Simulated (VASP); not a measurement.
Here is a VASP 6.6.1 calculation.

The input INCAR:

```
PREC = Accurate
ENCUT = 400
EDIFF = 1E-6
ISMEAR = -1
SIGMA = 0.05
LREAL = F
LASPH = T
NELM = 120
ALGO = Normal
ISIF = 2
LWAVE = F
LCHARG = T
GGA = PS
LELF = T
LVHAR = T
NBANDS = 41
GGA_COMPAT = F
```

The input KPOINTS:

```
regular mesh
0
Gamma
  6 6 1
```

Contents of POSCAR:

```
Al5GaAs6
1.0
    3.9889253558      0.0000002887      0.0000000000
   -1.9944629279      3.4545105476      0.0000000000
    0.0000000000      0.0000000000     19.7665425048
Ga Al As
1 5 6
Direct
    0.3333330000      0.6666670000      0.0001070000
    0.3333330000      0.6666670000      0.3329670000
    0.3333330000      0.6666670000      0.6664410000
    0.6666670000      0.3333330000      0.1661440000
    0.6666670000      0.3333330000      0.4997260000
    0.6666670000      0.3333330000      0.8330550000
    0.3333330000      0.6666670000      0.1244040000
    0.3333330000      0.6666670000      0.4576060000
    0.3333330000      0.6666670000      0.7910650000
    0.6666670000      0.3333330000      0.2908310000
    0.6666670000      0.3333330000      0.6243160000
    0.6666670000      0.3333330000      0.9578120000
```

Potentials or basis: VASP PAW PBE potentials, release 64 (Ga_d, Al, As).

Launch:

```sh
$ cat potpaw_PBE.64/Ga_d/POTCAR potpaw_PBE.64/Al/POTCAR potpaw_PBE.64/As/POTCAR > POTCAR
$ mpirun -np 1 vasp_std > vasp.out
```

(1) What does it give for the pressure?

(2) What does it give for the largest force?

(3) Predict the band gap on the k mesh.

## Answers

(1) 0.6 GPa.

(2) 0.014 eV/Å.

(3) 1.20 eV.

Caveat: the PAW data sets were made with another functional, which shifts forces and pressure a little.

The PBEsol single point behind this (12 atoms in its input) took 83 s of wall time on one MPI rank of Intel Xeon 8481C. The host was shared with other jobs, which can slow a run.
